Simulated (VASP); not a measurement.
Input of a VASP 6.6.1 run:

INCAR

```
PREC = Accurate ; ENCUT = 520
EDIFF = 1E-6 ; ISMEAR = -1
SIGMA = 0.05 ; LREAL = False
LASPH = True ; NELM = 150
ALGO = Normal ; ISIF = 2
LWAVE = False ; LCHARG = False
ISPIN = 2 ; MAGMOM = 7.3
LORBIT = 11 ; LMAXMIX = 6
GGA = PE ; NBANDS = 19
```

Contents of KPOINTS:

```
Automatic mesh
0
Gamma
  11 11 11
```

The input POSCAR:

```
Gd
1.0
    0.0000000000      2.5858190855      2.5858190855
    2.5858190855      0.0000000000      2.5858190855
    2.5858190855      2.5858190855      0.0000000000
Gd
1
Direct
    0.0000000000      0.0000000000      0.0000000000
```

Potentials or basis: VASP PAW PBE potentials, release 64 (Gd).

Command:

```sh
$ cat potpaw_PBE.64/Gd/POTCAR > POTCAR
$ mpirun -np 1 vasp_std > vasp.out
```

Problem. Predict the pressure.

Solution. -1.2 GPa.

Problem. Predict the site moments.

Solution. Gd +6.95 μB.

 The state reached can hang on the start; a lower one may exist.

The PBE single point behind this took 81 s of wall time on one MPI rank of AMD EPYC 9R45 (Zen 5). The host was shared, so the time is rough.
